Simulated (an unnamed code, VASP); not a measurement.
**Zr2TiO6 in VASP and in the unnamed code**

```
CELL_PARAMETERS angstrom
-0.00053 3.24009 -0.00024
-0.20684 0.00071 4.90917
7.46155 -1.61864 -0.03824
ATOMIC_POSITIONS crystal
Zr 0.35308 0.99317 0.69210
Zr 0.66096 0.00683 0.30790
Ti 0.91222 0.50000 0.00000
O 0.45766 0.68693 0.87958
O 0.78780 0.81026 0.55658
O 0.10271 0.78547 0.18640
O 0.91631 0.21453 0.81361
O 0.23118 0.18975 0.44342
O 0.57808 0.31308 0.12042
```

Change from the starting cell: cell x1, atoms moved at random (sigma 0.15 Å) and cell strained at random (1.5 %), then relaxed without symmetry.

Alike in both runs: functional PBE; k mesh 4 × 4 × 4; occupations gaussian, width 0.1 eV; no spin polarisation.

The unnamed code relaxed the structure, and its values are those at the end. VASP's run is a single point on that final structure, the one shown.

```csv
,VASP,unnamed code
version,VASP 6.6.1,unnamed code
potentials or method,"VASP PAW PBE potentials, release 64 (Zr_sv, Ti_sv, O)","scalar-relativistic, plane waves, PAW"
plane-wave cutoff (eV),520,420
valence electrons in the cell,72,72
```

VASP gave:

```
gap on the k mesh at the Fermi level (eV) : 3.22
least direct gap on the mesh (eV)         : 3.26
pressure (GPa)                            : 0.4
rms of the force components (eV/Å)        : 0.031
```

Task: Estimate the unnamed code's values.

Result: gap on the k mesh at the Fermi level (eV): 3.24; least direct gap on the mesh (eV): 3.28; pressure (GPa): 0.0; rms of the force components (eV/Å): 0.001.

The k mesh is coarse, so the values compare programs but aren't converged.

Run times:

- unnamed code: 66 s of wall time on 4 threads of an Arm Neoverse V2, started by `dft run input.yaml --threads 4 --pin off --max-ram 8192MiB --backend cpu --events-out ev --progress --plain --runs-dir out`.

Each time is that of a single run on a host shared with other jobs, which can slow it. The unnamed code's time covers its whole relaxation, of 14 steps. The unnamed code was a development build.
